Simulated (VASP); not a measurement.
Set up this calculation in VASP 6.6.1, as the native input.

| Quantity | Value |
| --- | --- |
| Task | single point |
| Functional | BLYP |
| Dispersion | D4 |
| Potentials or basis | VASP PAW PBE potentials, release 64 (Ta_pv, S) |
| Cutoff | 400 eV |
| k mesh | 7 × 7 × 4 |
| Occupations | methfessel-paxton, width 0.1 eV |
| Spin | no spin polarisation |
| Dipole correction | no |
| Further INCAR settings | ALGO = Normal; EDIFF = 1e-06; NBANDS = 18 |

The structure of TaS2 lies in POSCAR:

```
TaS2
1.0
    3.3940840028      0.0000000000      0.0000000000
   -1.6970420014      2.9393629690      0.0000000000
    0.0000000000      0.0000000000      5.9371141064
Ta S
1 2
Direct
   -0.0014683466      0.0006742958      0.0033688084
    0.6766652648      0.3373156056      0.7335754243
    0.3316226198      0.6588788184      0.2474107746
```

This cell differs from its parent crystal: volume scaled by 1.04.

One way to write it, as run:

INCAR

```
AGGAC = 1.0 ; AGGAX = 1.0
ALDAC = 0.0 ; ALDAX = 1.0
ALGO = Normal ; EDIFF = 1E-6
ENCUT = 400 ; GGA = B5
GGA_COMPAT = F ; ISIF = 2
ISMEAR = 1 ; IVDW = 13
LASPH = T ; LCHARG = F
LREAL = F ; LWAVE = F
NBANDS = 18 ; NELM = 120
PREC = Accurate ; SIGMA = 0.1
VDW_A1 = 0.44488865 ; VDW_A2 = 4.0933009
VDW_S6 = 1.0 ; VDW_S8 = 2.34076671
```

KPOINTS

```
k-points
0
Gamma
  7 7 4
```

Potentials or basis: VASP PAW PBE potentials, release 64 (Ta_pv, S).

Run with:

```bash
$ cat potpaw_PBE.64/Ta_pv/POTCAR potpaw_PBE.64/S/POTCAR > POTCAR
$ mpirun -np 1 vasp_std > vasp.out
```

It gave:

| Property | Result |
| --- | --- |
| Pressure | 1.1 GPa |
| Largest force | 1.677 eV/Å |
| Dispersion energy per atom | -0.611 eV |

Caveat: the PAW data sets were made with another functional, which shifts forces and pressure a little; pairwise dispersion overbinds metals, which lowers pressure and volume.

Wall time 50 s on 1 thread of Intel(R) Xeon(R) Platinum 8488C (Sapphire Rapids), with other jobs on the host, peak memory 0.2 GiB.
